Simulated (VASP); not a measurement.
Crystal: TlCl.

```
Tl Cl
1.0
     3.79363    0.00000    0.00000
     0.00000    3.79363    0.00000
     0.00000    0.00000    3.79363
Tl Cl
1 1
Direct
  0.00000 0.00000 0.00000
  0.50000 0.50000 0.50000
```

Base run:

* Program: VASP 6.6.1
* Functional: PBE
* Potentials or basis: VASP PAW PBE potentials, release 64 (Tl_d, Cl)
* Cutoff: 500 eV
* k mesh: 6 × 6 × 6
* Occupations: fermi-dirac, width 0.02 eV
* Spin: no spin polarisation

Its results: band gap on the k mesh 2.00 eV; pressure 2.2 GPa.

Task: The run is repeated on the same cell with these changes: functional from PBE to r2SCAN; cutoff from 500 eV to 550 eV; occupations from fermi-dirac, width 0.02 eV to gaussian, width 0.01 eV. What comes out?

Result: Band gap on the k mesh 2.43 eV; pressure 1.0 GPa.

Caveats: spin-orbit coupling is left out, which moves the levels of the heavy elements; the PAW data sets were made with another functional, which shifts forces and pressure a little (at least some runs).

A k mesh can miss the band edges.

Wall-clock times with 2 atoms in the input: PBE single point, 8.9 s; r2SCAN single point, 50 s. They ran on one MPI rank of Intel Xeon Platinum 8488C (Sapphire Rapids). The times give a sense of scale, and aren't a controlled comparison. The hosts were shared with other jobs, which can slow a run.
